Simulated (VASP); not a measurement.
Crystal: BaTiO3.

```
CELL_PARAMETERS angstrom
3.99980 0.00000 0.00000
0.00000 3.99980 0.00000
0.00000 0.00000 4.01800
ATOMIC_POSITIONS crystal
Ba 0.00000 0.00000 0.00000
Ti 0.50000 0.50000 0.49000
O 0.00000 0.50000 0.51700
O 0.50000 0.00000 0.51700
O 0.50000 0.50000 0.01900
```

```yaml
Program: VASP 6.6.1
Task: relaxation of cell and atoms
Functional: r2SCAN
Potentials_or_basis: VASP PAW PBE potentials, release 64 (Ba_sv, Ti_sv, O)
Cutoff: 600 eV
k_mesh: 7 × 7 × 7
Occupations: fermi-dirac, width 0.05 eV
Spin: no spin polarisation
```

At the start: pressure 1.1 GPa; volume 12.86 Å³/atom.

Where does the relaxation end?

Over 14 steps the energy falls by 3.6 meV/atom and the volume is 13.09 Å³/atom (+1.8 %); space group P4mm (No. 99, to 0.1 Å) before and after.

The path:
```csv
step,energy change (eV),largest force (eV/Å),pressure (GPa),volume (Å³)
1,0.0000,0.3064,1.06,64.28
2,-0.0074,0.2277,-0.83,65.08
3,-0.0075,0.2186,-1.07,65.18
4,-0.0125,0.1199,-0.09,65.01
5,-0.0127,0.0977,0.17,64.96
6,-0.0145,0.0789,0.19,65.02
7,-0.0163,0.0895,0.26,65.13
8,-0.0165,0.1029,0.31,65.17
9,-0.0173,0.0737,-0.38,65.52
10,-0.0173,0.0759,-0.35,65.50
11,-0.0177,0.0738,0.17,65.40
12,-0.0178,0.0568,0.05,65.42
13,-0.0179,0.0116,0.00,65.43
14,-0.0180,0.0012,0.00,65.43
```

Final structure:
```cif
data_structure
_symmetry_space_group_name_H-M 'P 1'
_symmetry_Int_Tables_number 1
_cell_length_a 3.9873
_cell_length_b 3.9873
_cell_length_c 4.1155
_cell_angle_alpha 90.000
_cell_angle_beta 90.000
_cell_angle_gamma 90.000
_cell_volume 65.43
loop_
_atom_site_label
_atom_site_type_symbol
_atom_site_fract_x
_atom_site_fract_y
_atom_site_fract_z
_atom_site_occupancy
Ba1 Ba 0.00000 0.00000 0.99722 1
Ti1 Ti 0.50000 0.50000 0.47918 1
O1 O 0.00000 0.50000 0.51672 1
O2 O 0.50000 0.00000 0.51672 1
O3 O 0.50000 0.50000 0.03316 1
```

Caveat: the PAW data sets were made with another functional, which shifts forces and pressure a little.

The r2SCAN cell relaxation behind this (5 atoms in its input) needed 39 min of wall time on one MPI rank of Intel Xeon 8259CL. Command: `mpirun -np 1 vasp_std > vasp.out`. The host was shared with other jobs.
